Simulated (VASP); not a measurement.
# SiO3 in VASP: further runs

The runs below take SiO3 through single point, relaxation of cell and atoms, with PBE.

Everything below comes from runs of VASP 6.6.1. Logs are shortened: lines on timing, memory, paths and dates and some standing lists are left out, and cuts for length are marked.

## 1. The cell of the first run

The structure is cubic, space group Pm-3m (No. 221). Conventional cell: a = 3.231 Å, b = 3.231 Å, c = 3.231 Å, α = 90.00°, β = 90.00°, γ = 90.00°. Si (site symmetry m-3m) has 12 O at 2.28 Å within 3.0 Å. Within 3.0 Å of O (site symmetry 4/mmm) lie 4 Si at 2.28 Å and 8 O at 2.28 Å.

## 2. Single point, PBE

File INCAR:

```
SYSTEM = SiO3
PREC = Accurate
ENCUT = 600
EDIFF = 1E-6
ISMEAR = 0
SIGMA = 0.2
LREAL = .FALSE.
LASPH = .TRUE.
NELM = 120
ALGO = Normal
ISIF = 2
LWAVE = .FALSE.
LCHARG = .FALSE.
GGA = PE
NBANDS = 19
GGA_COMPAT = .FALSE.
```

File KPOINTS:

```
regular mesh
0
G
  5 5 5
  0 0 0
```

File POSCAR:

```
SiO3
1.0
    3.2312021378      0.0000000000      0.0000000000
    0.0000000000      3.2312021378      0.0000000000
    0.0000000000      0.0000000000      3.2312021378
Si O
1 3
Direct
    0.0000000000      0.0000000000      0.0000000000
    0.0000000000      0.5000000000      0.5000000000
    0.5000000000      0.0000000000      0.5000000000
    0.5000000000      0.5000000000      0.0000000000
```

Potentials or basis: VASP PAW PBE potentials, release 64 (Si, O).

On the command line:

```bash
$ cat potpaw_PBE.64/Si/POTCAR potpaw_PBE.64/O/POTCAR > POTCAR
$ mpirun -np 1 vasp_std > vasp.out
```

OUTCAR:

```text
SYSTEM = SiO3
   PREC = Accurate
   ENCUT = 600
   EDIFF = 1E-6
   ISMEAR = 0
   LREAL = .FALSE.
   LASPH = .TRUE.
   NELM = 120
   ISIF = 2
   GGA = PE

 ion  position               nearest neighbor table
   1  0.000  0.000  0.000-   2 2.28   3 2.28   4 2.28   2 2.28   3 2.28   2 2.28   4 2.28   2 2.28
                             3 2.28   4 2.28   3 2.28   4 2.28
   2  0.000  0.500  0.500-   1 2.28   1 2.28   1 2.28   1 2.28
   3  0.500  0.000  0.500-   1 2.28   1 2.28   1 2.28   1 2.28
   4  0.500  0.500  0.000-   1 2.28   1 2.28   1 2.28   1 2.28

  LATTYP: Found a simple cubic cell.
 ALAT       =     3.2312021378

  Lattice vectors:

 A1 = (   3.2312021378,   0.0000000000,   0.0000000000)
 A2 = (   0.0000000000,   3.2312021378,   0.0000000000)
 A3 = (   0.0000000000,   0.0000000000,   3.2312021378)

Analysis of symmetry for initial positions (statically):
=====================================================================
 Subroutine PRICEL returns:
 Original cell was already a primitive cell.

 Routine SETGRP: Setting up the symmetry group for a
 simple cubic supercell.

 Subroutine GETGRP returns: Found 48 space group operations
 (whereof 48 operations were pure point group operations)
 out of a pool of 48 trial point group operations.

The static configuration has the point symmetry O_h .

Analysis of symmetry for dynamics (positions and initial velocities):
=====================================================================
 Subroutine PRICEL returns:
 Original cell was already a primitive cell.

 Routine SETGRP: Setting up the symmetry group for a
 simple cubic supercell.

 Subroutine GETGRP returns: Found 48 space group operations
 (whereof 48 operations were pure point group operations)
 out of a pool of 48 trial point group operations.

The dynamic configuration has the point symmetry O_h .

 Subroutine INISYM returns: Found 48 space group operations
 (whereof 48 operations are pure point group operations),
 and found     1 'primitive' translations

----------------------------------------------------------------------------------------

                                     Primitive cell
[... 74 lines left out ...]
   ISPIN  =      1    spin polarized calculation?
   LNONCOLLINEAR =      F non collinear calculations
   LSORBIT =      F    spin-orbit coupling
   LASPH  =      T    aspherical Exc in radial PAW
   ENCUT  =  600.0 eV  44.10 Ry    6.64 a.u.   6.45  6.45  6.45*2*pi/ulx,y,z
   NELM   =    120;   NELMIN=  2; NELMDL= -5     # of ELM steps
   EDIFF  = 0.1E-05   stopping-criterion for ELM
   LREAL  =      F    real-space projection
   EDIFFG = 0.1E-04   stopping-criterion for IOM
   NSW    =      0    number of steps for IOM
   IBRION =     -1    ionic relax: 0-MD 1-quasi-New 2-CG
   NFREE  =      0    steps in history (QN), initial steepest desc. (CG)
   ISIF   =      2    stress and relaxation
   ISYM   =      2    0-nonsym 1-usesym 2-fastsym
   POTIM  = 0.5000    time-step for ionic-motion
   TEBEG  =    0.0;   TEEND  =   0.0 temperature during run
   PSTRESS=    0.0 pullay stress
   NELECT =      22.0000    total number of electrons
   NUPDOWN=      -1.0000    fix difference up-down
   EMIN   =  10.00;   EMAX   =-10.00  energy-range for DOS
   EFERMI =   0.00;   METHOD = LEGACY
   ISMEAR =     0;   SIGMA  =   0.20  broadening in eV -4-tet -1-fermi 0-gaus
   EFERMI_NEDOS =   21; number of points for ismear=-14 and -15
   IALGO  =     38    algorithm
   IMIX   =      4    mixing-type and parameters
     AMIX     =   0.40;   BMIX     =  1.00
     AMIX_MAG =   1.60;   BMIX_MAG =  1.00
  volume/ion in A,a.u.               =       8.43        56.92
  Fermi-wavevector in a.u.,A,eV,Ry     =   1.419662  2.682772 27.421725  2.015440
  Thomas-Fermi vector in A             =   2.540659
   LORBIT       =      0    0 simple, 1 ext, 2 COOP (PROOUT), +10 PAW based schemes
   GGA     = PE    functional components
   LHFCALC =     F    Hartree Fock is set to
   AEXX    =    0.0000 exact exchange contribution
   IVDW    =     0    specifies the selected vdW correction
   LEPSILON=     F    determine dielectric tensor
   LRPA    =     F    only Hartree local field effects (RPA)
 non-spin polarized calculation
 Gauss-broadening in eV      SIGMA  =   0.20
  energy-cutoff  :      600.00
  volume of cell :       33.74
 maximum number of plane-waves:      1141
 NGX is ok and might be reduce to    28
   NGX = 13   NGY = 13   NGZ = 13

 number of electron      21.9999993 magnetization

 Free energy of the ion-electron system (eV)
  ---------------------------------------------------
  ext. energy  EPLUGINS =         0.00000000
  ---------------------------------------------------
  free energy    TOTEN  =       -17.45420715 eV

  energy without entropy =      -17.32773787  energy(sigma->0) =      -17.39097251

 E-fermi :   6.7189     XC(G=0): -12.2533

 val. band max:        6.7002504885   @ k =   0.2000   0.0000   0.0000
 cond. band min:       6.7480504439   @ k =   0.4000   0.2000   0.2000
 fundamental gap:      0.0477999554
 Fermi energy:         6.7189336491

 k-point     1 :       0.0000    0.0000    0.0000
  band No.  band energies     occupation
      1     -14.5479      2.00000
      2      -9.4048      2.00000
      3      -9.4048      2.00000
      4       0.4146      2.00000
      5       0.4146      2.00000
      6       0.4146      2.00000
[... 197 lines left out ...]
      6      -0.7221      2.00000
[... 11 lines left out ...]
     18      22.0315      0.00000
     19      22.2907      0.00000

------------------------ aborting loop because EDIFF is reached ----------------------------------------

  FORCE on cell =-STRESS in cart. coord.  units (eV):
  Direction    XX          YY          ZZ          XY          YZ          ZX
  --------------------------------------------------------------------------------------
  -------------------------------------------------------------------------------------
  Total       -0.1868398     -0.1868398     -0.1868398     -0.0000000     -0.0000000      0.0000000
  in kB       -8.8733496     -8.8733496     -8.8733496     -0.0000000     -0.0000000      0.0000000
  external PRESSURE =      -8.8733496 kB  Pullay stress =       0.0000000 kB

 VOLUME and BASIS-vectors are now :
 -----------------------------------------------------------------------------
  energy-cutoff  :      600.00
  volume of cell :       33.74
      direct lattice vectors                 reciprocal lattice vectors
     3.231202138  0.000000000  0.000000000     0.309482340  0.000000000  0.000000000
     0.000000000  3.231202138  0.000000000     0.000000000  0.309482340  0.000000000
     0.000000000  0.000000000  3.231202138     0.000000000  0.000000000  0.309482340

 POSITION                                       TOTAL-FORCE (eV/Angst)
 -----------------------------------------------------------------------------------
      0.00000      0.00000      0.00000         0.000000      0.000000      0.000000
      0.00000      1.61560      1.61560         0.000000      0.000000      0.000000
      1.61560      0.00000      1.61560         0.000000      0.000000      0.000000
      1.61560      1.61560      0.00000         0.000000      0.000000      0.000000
 -----------------------------------------------------------------------------------
    total drift:                                0.000000      0.000000      0.000000

  FREE ENERGIE OF THE ION-ELECTRON SYSTEM (eV)
  ---------------------------------------------------
  free  energy   TOTEN  =       -17.4542071466 eV

  energy  without entropy=      -17.3277378708  energy(sigma->0) =      -17.39097251
```

stdout:

```text
POSCAR found type information on POSCAR SiO
 POSCAR found :  2 types and       4 ions
 scaLAPACK will be used
 LDA part: xc-table for (Slater+PW92), standard interpolation
 POSCAR, INCAR and KPOINTS ok, starting setup
 FFT: planning ... GRIDC
 FFT: planning ... GRID_SOFT
 FFT: planning ... GRID
 WAVECAR not read
 entering main loop
```

Wall time 4.5 s (1 thread of Intel Xeon 6975P-C (Granite Rapids), shared host); peak memory 0.14 GiB.

What came out:

| Property | Result |
| --- | --- |
| Free energy | -17.4542 eV |
| Pressure | -0.9 GPa |
| Band gap on the k mesh | zero (band 11 reaches 6.95 eV, above the bottom of band 12 at 6.61 eV) |

Caveat: the k points lie up to 0.39 Å⁻¹ apart.

## 3. Single point, PBE

This run uses another cell than the first one, of 10.49 Å³/atom, 1.243 times its volume.

File INCAR:

```
  PREC = Accurate
  ENCUT = 600
  EDIFF = 1E-6
  ISMEAR = 0
  SIGMA = 0.2
  LREAL = F
  LASPH = T
  NELM = 120
  ALGO = Normal
  ISIF = 2
  LWAVE = F
  LCHARG = F
  GGA = PE
  NBANDS = 19
  GGA_COMPAT = F
```

File KPOINTS:

```
Automatic mesh
0
Gamma
  5 5 5
```

File POSCAR:

```
SiO3
1.0
    3.4746515289      0.0000000000      0.0000000000
    0.0000000000      3.4746515289      0.0000000000
    0.0000000000      0.0000000000      3.4746515289
Si O
1 3
Direct
    0.0000000000      0.0000000000      0.0000000000
    0.5000000000      0.0000000000      0.0000000000
    0.0000000000      0.5000000000      0.0000000000
    0.0000000000      0.0000000000      0.5000000000
```

Potentials or basis: VASP PAW PBE potentials, release 64 (Si, O).

On the command line:

```bash
$ cat potpaw_PBE.64/Si/POTCAR potpaw_PBE.64/O/POTCAR > POTCAR
$ mpirun -np 1 vasp_std > vasp.out
```

It took 4.8 s on 1 thread of Intel Xeon 6975P-C (Granite Rapids), shared host; peak memory 0.14 GiB.

Results (log left out):

```
Free energy            : -25.8572 eV
Pressure               : -0.3 GPa
Band gap on the k mesh : zero (band 11 reaches 2.74 eV, above the bottom of band 12 at 1.66 eV)
```

Levels at points of the mesh, in eV from the Fermi level:
```csv
k point,band 9,band 10,band 11,band 12,band 13,band 14
"(0.00, 0.00, 0.00)",-0.51,-0.32,-0.32,-0.32,6.41,8.96
```

Caveat: the k points lie up to 0.36 Å⁻¹ apart.

## 4. Single point, PBE

This run uses another cell than the first one, of 8.25 Å³/atom, 0.978 times its volume.

File INCAR:

```
ALGO = Normal
EDIFF = 1E-6
ENCUT = 600
GGA = PE
GGA_COMPAT = F
ISIF = 2
ISMEAR = 0
LASPH = T
LCHARG = F
LREAL = F
LWAVE = F
NBANDS = 19
NELM = 120
PREC = Accurate
SIGMA = 0.2
```

File KPOINTS:

```
k-points
0
Gamma
  6 6 6
```

File POSCAR:

```
SiO3
1.0
    3.2078066054      0.0000000000      0.0000000000
    0.0000000000      3.2078066054      0.0000000000
    0.0000000000      0.0000000000      3.2078066054
Si O
1 3
Direct
    0.5000000000      0.5000000000      0.5000000000
    0.5000000000      0.0000000000      0.0000000000
    0.0000000000      0.5000000000      0.0000000000
    0.0000000000      0.0000000000      0.5000000000
```

On the command line:

```bash
$ cat potpaw_PBE.64/Si/POTCAR potpaw_PBE.64/O/POTCAR > POTCAR
$ mpirun -np 1 vasp_std > vasp.out
```

Wall time 6.7 s (1 thread of Intel Xeon 6975P-C (Granite Rapids), shared host); peak memory 0.15 GiB.

The run converged. Its results:

```yaml
Free_energy: -17.4809 eV
Pressure: -0.1 GPa
Band_gap_on_the_k_mesh: zero (band 11 reaches 7.51 eV, above the bottom of band 12 at 7.06 eV)
```

Levels at points of the mesh, in eV from the Fermi level:
```tsv
k point	band 9	band 10	band 11	band 12	band 13	band 14
(0.00, 0.00, 0.00)	-1.73	-1.73	0.16	0.16	0.16	9.17
(0.50, 0.00, 0.00)	-3.26	-2.00	-0.12	-0.12	2.76	3.54
(0.50, 0.50, 0.00)	-3.21	-2.23	0.20	0.74	1.49	4.45
(0.50, 0.50, 0.50)	0.33	0.33	0.33	0.79	0.79	9.04
```

(Continued in part 2 of 2.)
